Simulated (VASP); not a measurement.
# Tl2PtS3 (Immm) in VASP: single point with PBEsol

Aim: the single point of Tl2PtS3 with PBEsol.

Program: VASP 6.6.1. These are calculated values, not measurements. Logs are shortened: lines on timing, memory, paths and dates and some standing lists are left out, and cuts for length are marked.

## (1) The cell of the first run

The structure is orthorhombic, space group Immm (No. 71). Conventional cell: a = 3.686 Å, b = 5.557 Å, c = 12.479 Å, α = 90.00°, β = 90.00°, γ = 90.00°. Tl (site symmetry mm2) has 6 S at 2.83 to 3.19 Å and 2 Tl at 3.69 Å within 3.7 Å. Pt (site symmetry mmm) has 6 S at 2.36 to 2.78 Å within 3.1 Å. Within 3.7 Å of S (site symmetry mmm) lie 2 Pt at 2.78 Å and 4 Tl at 2.83 Å and 10 S at 3.65 to 3.69 Å. Within 3.2 Å of S (site symmetry mm2) lie 2 Pt at 2.36 Å and 4 Tl at 2.86 to 3.19 Å and 1 S at 2.96 Å.

## (2) Single point, PBEsol

File INCAR:

```
  ALGO = Normal
  EDIFF = 1E-6
  ENCUT = 500
  GGA = PS
  GGA_COMPAT = False
  ISIF = 2
  ISMEAR = -1
  LASPH = True
  LCHARG = False
  LREAL = False
  LWAVE = False
  NBANDS = 36
  NELM = 120
  PREC = Accurate
  SIGMA = 0.03
```

File KPOINTS:

```
k-points
0
Gamma
  6 6 6
```

File POSCAR:

```
Tl2PtS3
1.0
   -1.8430500864      2.7785212767      6.2396025025
    1.8430500864     -2.7785212767      6.2396025025
    1.8430500864      2.7785212767     -6.2396025025
Tl Pt S
2 1 3
Direct
    0.6722862883      0.6722862883      0.0000000000
    0.3277137117      0.3277137117      0.0000000000
    0.0000000000      0.0000000000      0.0000000000
    0.5000000000      0.0000000000      0.5000000000
    0.1186822996      0.6186822996      0.5000000000
    0.8813177004      0.3813177004      0.5000000000
```

Potentials or basis: VASP PAW PBE potentials, release 64 (Tl_d, Pt, S).

Launch:

```bash
> cat potpaw_PBE.64/Tl_d/POTCAR potpaw_PBE.64/Pt/POTCAR potpaw_PBE.64/S/POTCAR > POTCAR
> mpirun -np 1 vasp_std > vasp.out
```

OUTCAR:

```text
EDIFF = 1E-6
   ENCUT = 500
   GGA = PS
   ISIF = 2
   ISMEAR = -1
   LASPH = True
   LREAL = False
   NELM = 120
   PREC = Accurate

 ion  position               nearest neighbor table
   1  0.672  0.672  0.000-   4 2.83   4 2.83   5 2.86   5 2.86   6 3.19   6 3.19   2 3.86   2 3.86
                             2 3.86   2 3.86
   2  0.328  0.328  0.000-   4 2.83   4 2.83   6 2.86   6 2.86   5 3.19   5 3.19   1 3.86   1 3.86
                             1 3.86   1 3.86
   3  0.000  0.000  0.000-   5 2.36   6 2.36   5 2.36   6 2.36   4 2.78   4 2.78
   4  0.500  0.000  0.500-   3 2.78   3 2.78   1 2.83   1 2.83   2 2.83   2 2.83
   5  0.119  0.619  0.500-   3 2.36   3 2.36   1 2.86   1 2.86   2 3.19   2 3.19
   6  0.881  0.381  0.500-   3 2.36   3 2.36   2 2.86   2 2.86   1 3.19   1 3.19

  LATTYP: Found a body centered orthorhombic cell.
 ALAT       =     3.6861001728
 B/A-ratio  =     1.5075668845
 C/A-ratio  =     3.3854763625

  Lattice vectors:

 A1 = (  -1.8430500864,   2.7785212767,   6.2396025025)
 A2 = (   1.8430500864,  -2.7785212767,   6.2396025025)
 A3 = (   1.8430500864,   2.7785212767,  -6.2396025025)

Analysis of symmetry for initial positions (statically):
=====================================================================
 Subroutine PRICEL returns:
 Original cell was already a primitive cell.

 Routine SETGRP: Setting up the symmetry group for a
 body centered orthorhombic supercell.

 Subroutine GETGRP returns: Found  8 space group operations
 (whereof  8 operations were pure point group operations)
 out of a pool of  8 trial point group operations.

The static configuration has the point symmetry D_2h.

Analysis of symmetry for dynamics (positions and initial velocities):
=====================================================================
 Subroutine PRICEL returns:
 Original cell was already a primitive cell.

 Routine SETGRP: Setting up the symmetry group for a
 body centered orthorhombic supercell.

 Subroutine GETGRP returns: Found  8 space group operations
 (whereof  8 operations were pure point group operations)
 out of a pool of  8 trial point group operations.

The dynamic configuration has the point symmetry D_2h.

 Subroutine INISYM returns: Found  8 space group operations
 (whereof  8 operations are pure point group operations),
 and found     1 'primitive' translations

----------------------------------------------------------------------------------------

                                     Primitive cell

  volume of cell :     127.8109

  direct lattice vectors                    reciprocal lattice vectors
    -1.843050086  2.778521277  6.239602503     0.000000000  0.179951834  0.080133310
     1.843050086 -2.778521277  6.239602503     0.271289426  0.000000000  0.080133310
     1.843050086  2.778521277 -6.239602503     0.271289426  0.179951834  0.000000000

  length of vectors
     7.074577973  7.074577973  7.074577973     0.196987334  0.282876828  0.325546641

  position of ions in fractional coordinates (direct lattice)
     0.672286288  0.672286288  0.000000000
     0.327713712  0.327713712  0.000000000
     0.000000000  0.000000000  0.000000000
     0.500000000  0.000000000  0.500000000
     0.118682300  0.618682300  0.500000000
     0.881317700  0.381317700  0.500000000

  ion indices of the primitive-cell ions
   primitive index   ion index
                 1           1
                 2           2
                 3           3
                 4           4
                 5           5
                 6           6

----------------------------------------------------------------------------------------

 KPOINTS: k-points

Automatic generation of k-mesh.
 Grid dimensions read from file:
 generate k-points for:    6    6    6

 Generating k-lattice:

  Cartesian coordinates                     Fractional coordinates (reciprocal lattice)
     0.000000000  0.029991972  0.013355552     0.166666667  0.000000000  0.000000000
     0.045214904  0.000000000  0.013355552     0.000000000  0.166666667  0.000000000
     0.045214904  0.029991972  0.000000000     0.000000000  0.000000000  0.166666667

  Length of vectors
     0.032831222  0.047146138  0.054257773

  Shift w.r.t. Gamma in fractional coordinates (k-lattice)
     0.000000000  0.000000000  0.000000000

 Subroutine IBZKPT returns following result:
 ===========================================

 Found     46 irreducible k-points:

 Following reciprocal coordinates:
            Coordinates               Weight
  0.000000  0.000000  0.000000      1.000000
  0.166667  0.000000  0.000000      4.000000
  0.333333  0.000000  0.000000      4.000000
  0.500000 -0.000000  0.000000      2.000000
  0.000000  0.166667  0.000000      4.000000
  0.166667  0.166667  0.000000      8.000000
[... 16 lines left out ...]
 -0.166667  0.166667  0.166667      2.000000
  0.166667  0.333333  0.166667      4.000000
 [... further k-points ...]
   k-points           NKPTS =     46   k-points in BZ     NKDIM =     46   number of bands    NBANDS=     36
   number of dos      NEDOS =    301   number of ions     NIONS =      6
   total plane-waves  NPLWV = 157464
   dimension x,y,z NGX =    54 NGY =   54 NGZ =   54
   dimension x,y,z NGXF=   108 NGYF=  108 NGZF=  108
   ions per type =               2   1   3
   NGX,Y,Z   is equivalent  to a cutoff of  12.69, 12.69, 12.69 a.u.
   NGXF,Y,Z  is equivalent  to a cutoff of  25.38, 25.38, 25.38 a.u.
 SYSTEM =  unknown system
   PREC   = accura    normal or accurate (medium, high low for compatibility)
   ISTART =      0    job   : 0-new  1-cont  2-samecut
   ICHARG =      2    charge: 1-file 2-atom 10-const
   ISPIN  =      1    spin polarized calculation?
   LNONCOLLINEAR =      F non collinear calculations
   LSORBIT =      F    spin-orbit coupling
   LASPH  =      T    aspherical Exc in radial PAW
   ENCUT  =  500.0 eV  36.75 Ry    6.06 a.u.  12.90 12.90 12.90*2*pi/ulx,y,z
   NELM   =    120;   NELMIN=  2; NELMDL= -5     # of ELM steps
   EDIFF  = 0.1E-05   stopping-criterion for ELM
   LREAL  =      F    real-space projection
   EDIFFG = 0.1E-04   stopping-criterion for IOM
   NSW    =      0    number of steps for IOM
   IBRION =     -1    ionic relax: 0-MD 1-quasi-New 2-CG
   NFREE  =      0    steps in history (QN), initial steepest desc. (CG)
   ISIF   =      2    stress and relaxation
   ISYM   =      2    0-nonsym 1-usesym 2-fastsym
   POTIM  = 0.5000    time-step for ionic-motion
   TEBEG  =    0.0;   TEEND  =   0.0 temperature during run
   PSTRESS=    0.0 pullay stress
   NELECT =      54.0000    total number of electrons
   NUPDOWN=      -1.0000    fix difference up-down
   EMIN   =  10.00;   EMAX   =-10.00  energy-range for DOS
   EFERMI =   0.00;   METHOD = LEGACY
   ISMEAR =    -1;   SIGMA  =   0.03  broadening in eV -4-tet -1-fermi 0-gaus
   EFERMI_NEDOS =   21; number of points for ismear=-14 and -15
   IALGO  =     38    algorithm
   IMIX   =      4    mixing-type and parameters
     AMIX     =   0.40;   BMIX     =  1.00
     AMIX_MAG =   1.60;   BMIX_MAG =  1.00
  volume/ion in A,a.u.               =      21.30       143.75
  Fermi-wavevector in a.u.,A,eV,Ry     =   1.228429  2.321395 20.531715  1.509038
  Thomas-Fermi vector in A             =   2.363355
   LORBIT       =      0    0 simple, 1 ext, 2 COOP (PROOUT), +10 PAW based schemes
   GGA     = PS    functional components
   LHFCALC =     F    Hartree Fock is set to
   AEXX    =    0.0000 exact exchange contribution
   IVDW    =     0    specifies the selected vdW correction
   LEPSILON=     F    determine dielectric tensor
   LRPA    =     F    only Hartree local field effects (RPA)
 non-spin polarized calculation
  energy-cutoff  :      500.00
  volume of cell :      127.81
 maximum number of plane-waves:      3268
 NGX is ok and might be reduce to    54

 number of electron      53.9999999 magnetization

 Free energy of the ion-electron system (eV)
  ---------------------------------------------------
  ext. energy  EPLUGINS =         0.00000000
  ---------------------------------------------------
  free energy    TOTEN  =       -26.92864019 eV

  energy without entropy =      -26.92073585  energy(sigma->0) =      -26.92468802

 E-fermi :   6.3741     XC(G=0): -10.6597

 val. band max:        6.3512899058   @ k =   0.5000   0.5000   0.0000
 cond. band min:       6.3764826885   @ k =   0.3333   0.5000   0.0000
 fundamental gap:      0.0251927826
 Fermi energy:         6.3741175828

 k-point     1 :       0.0000    0.0000    0.0000
  band No.  band energies     occupation
      1      -8.1448      2.00000
      2      -6.6238      2.00000
      3      -6.3380      2.00000
      4      -4.6348      2.00000
      5      -4.5545      2.00000
      6      -4.4675      2.00000
[... 28 lines left out ...]
     35      13.0776      0.00000
     36      14.1267      0.00000

 k-point     2 :       0.1667    0.0000    0.0000
  band No.  band energies     occupation
      1      -8.0809      2.00000
      2      -6.5971      2.00000
      3      -6.3542      2.00000
      4      -4.6421      2.00000
      5      -4.5649      2.00000
      6      -4.4596      2.00000
[... 28 lines left out ...]
     35      13.2959      0.00000
     36      14.0451      0.00000

 k-point     3 :       0.3333    0.0000    0.0000
  band No.  band energies     occupation
      1      -7.9377      2.00000
      2      -6.5724      2.00000
      3      -6.3651      2.00000
      4      -4.6590      2.00000
      5      -4.6021      2.00000
      6      -4.4760      2.00000
[... 28 lines left out ...]
     35      12.2062      0.00000
     36      13.6648      0.00000
[... 742 lines left out ...]
 k-point    23 :      -0.1667    0.1667    0.1667
  band No.  band energies     occupation
      1      -7.3818      2.00000
      2      -6.7798      2.00000
      3      -6.3253      2.00000
      4      -4.5513      2.00000
      5      -4.5467      2.00000
      6      -4.5124      2.00000
[... 28 lines left out ...]
     35      12.2895      0.00000
     36      12.5525      0.00000

 k-point    24 :       0.1667    0.3333    0.1667
  band No.  band energies     occupation
      1      -6.9155      2.00000
      2      -6.7269      2.00000
      3      -6.2179      2.00000
      4      -4.6181      2.00000
      5      -4.5524      2.00000
      6      -4.5320      2.00000
[... 28 lines left out ...]
     35      12.2451      0.00000
     36      12.9263      0.00000

 [... further k-points ...]

------------------------ aborting loop because EDIFF is reached ----------------------------------------

  FORCE on cell =-STRESS in cart. coord.  units (eV):
  Direction    XX          YY          ZZ          XY          YZ          ZX
  --------------------------------------------------------------------------------------
  -------------------------------------------------------------------------------------
  Total       -0.1066501     -0.0119407     -0.0570965     -0.0000000      0.0000000      0.0000000
  in kB       -1.3369161     -0.1496836     -0.7157349     -0.0000000      0.0000000      0.0000000
  external PRESSURE =      -0.7341115 kB  Pullay stress =       0.0000000 kB

 VOLUME and BASIS-vectors are now :
 -----------------------------------------------------------------------------
  energy-cutoff  :      500.00
  volume of cell :      127.81
      direct lattice vectors                 reciprocal lattice vectors
    -1.843050086  2.778521277  6.239602503     0.000000000  0.179951834  0.080133310
     1.843050086 -2.778521277  6.239602503     0.271289426  0.000000000  0.080133310
     1.843050086  2.778521277 -6.239602503     0.271289426  0.179951834  0.000000000

 POSITION                                       TOTAL-FORCE (eV/Angst)
 -----------------------------------------------------------------------------------
      0.00000      0.00000      8.38960        -0.000000      0.000000     -0.001288
      0.00000      0.00000      4.08961        -0.000000     -0.000000      0.001288
      0.00000      0.00000      0.00000        -0.000000      0.000000     -0.000000
      0.00000      2.77852      0.00000        -0.000000      0.000000      0.000000
      1.84305     -0.00000      1.48106         0.000000      0.000000     -0.014900
     -0.00000      2.77852      4.75854         0.000000     -0.000000      0.014900
 -----------------------------------------------------------------------------------
    total drift:                                0.000000      0.000000      0.000000

  FREE ENERGIE OF THE ION-ELECTRON SYSTEM (eV)
  ---------------------------------------------------
  free  energy   TOTEN  =       -26.9286401888 eV

  energy  without entropy=      -26.9207358451  energy(sigma->0) =      -26.92468802
```

It took 6.3 min on 1 thread of Intel Xeon 8481C, shared host; peak memory 0.51 GiB.

Results:

```
Free energy            : -26.9286 eV
Pressure               : -0.1 GPa
Largest force          : 0.015 eV/Å
Band gap on the k mesh : zero (bands 27 and 28 overlap by 2.27 eV)
```

Forces in eV/Å, atoms in the order of the input:
```
Tl   0.000  0.000 -0.001
Tl   0.000  0.000  0.001
Pt   0.000  0.000  0.000
S    0.000  0.000  0.000
S    0.000  0.000 -0.015
S    0.000  0.000  0.015
```

Caveat: the PAW data sets were made with another functional, which shifts forces and pressure a little; spin-orbit coupling is left out, which moves the levels of the heavy elements.

The gap in the log of VASP goes by the Fermi energy; the results here count the filled bands.